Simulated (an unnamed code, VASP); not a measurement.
## Sr2Cl3 in VASP and in the unnamed code

Contents of INCAR:

```
SYSTEM = Sr2Cl3
PREC     = Accurate       ! precision mode
ENCUT    = 600            ! plane-wave cutoff, eV
EDIFF    = 1E-6           ! SCF threshold, eV
ISMEAR   = 0              ! smearing method
SIGMA    = 0.1            ! smearing width, eV
LREAL    = .False.        ! projectors in reciprocal space
LASPH    = .True.         ! aspherical terms in the spheres
NELM     = 80             ! most SCF steps
ALGO     = Normal         ! electronic algorithm
ISIF     = 3              ! what is computed and relaxed
LWAVE    = .False.        ! write WAVECAR
LCHARG   = .False.        ! write CHGCAR
GGA      = PE             ! functional
IBRION   = 2              ! ionic algorithm
NSW      = 100            ! ionic steps
EDIFFG   = -0.01          ! ionic threshold
```

File KPOINTS:

```
Automatic mesh
0
Gamma
  12 12 6
  0 0 0
```

POSCAR

```
Sr2Cl3
1.0
    5.1262629445      0.0000000000      0.0000000000
   -2.5631314723      4.4394739365      0.0000000000
    0.0000000000      0.0000000000      6.1482074573
Sr Cl
2 3
Direct
    0.3333333333      0.6666666667      0.2287717587
    0.6666666667      0.3333333333      0.7712282413
    0.0000000000      0.0000000000      0.0000000000
    0.3333333333      0.6666666667      0.7188732709
    0.6666666667      0.3333333333      0.2811267291
```

Input for the unnamed code:

```yaml
crystal:
  lattice:
    - [5.1262629445, 0.0, 0.0]
    - [-2.5631314723, 4.4394739365, 0.0]
    - [0.0, 0.0, 6.1482074573]
  atoms:
    - { symbol: Sr, position: [0.3333333333, 0.6666666667, 0.2287717587] }
    - { symbol: Sr, position: [0.6666666667, 0.3333333333, 0.7712282413] }
    - { symbol: Cl, position: [0.0, 0.0, 0.0] }
    - { symbol: Cl, position: [0.3333333333, 0.6666666667, 0.7188732709] }
    - { symbol: Cl, position: [0.6666666667, 0.3333333333, 0.2811267291] }
basis:
  ecutwfc: 420
kpoints:
  mp_grid: { grid: [12, 12, 6] }
hamiltonian:
  xc: pbe
scf:
  occupations: { method: gaussian, width: 0.1 }
output:
  forces: true
  stress: true
  eigenvalues: true
relax:
  adjacent_minimum: "off"
  f_tol: 0.01
  max_steps: 80
  cell: { stress_tol: 0.05 }
```

Alike in both runs: task relaxation of cell and atoms; functional PBE; k mesh 12 × 12 × 6; occupations gaussian, width 0.1 eV; no spin polarisation.

|  | VASP | unnamed code |
| --- | --- | --- |
| version | VASP 6.6.1 | unnamed code |
| potentials or method | VASP PAW PBE potentials, release 64 (Sr_sv, Cl) | scalar-relativistic, plane waves, PAW |
| plane-wave cutoff (eV) | 600 | 420 |
| valence electrons in the cell | 41 | 41 |

```tsv
	VASP	unnamed code	unnamed code less VASP
gap on the k mesh at the Fermi level, each at its own relaxed structure (eV)	none	none	-
relaxed volume (Å³/atom)	28.25	28.11	-0.140
relaxed length of the cell vector where the two differ most in proportion (Å)	5.144	5.135	-0.0088
```

A gap of «none» marks a metal or a gap that the smearing closes.

Cost of the runs:

|  | VASP | unnamed code |
| --- | --- | --- |
| wall time | not given | 30 s |
| run on | 1 core | 1 thread |
| processor | Intel Xeon 8259CL | Intel Xeon 6975P-C (Granite Rapids) |
| launch command | `mpirun -np 1 vasp_std > vasp.out` | `dft run input.yaml --threads 1 --pin off --max-ram 2560MiB --backend cpu --events-out ev --progress --plain --runs-dir out` |

Each run was timed once on a shared host, so it is rough. The unnamed code's time covers its whole relaxation, of 3 steps. The unnamed code was a development build. These times show the scale of the cost.
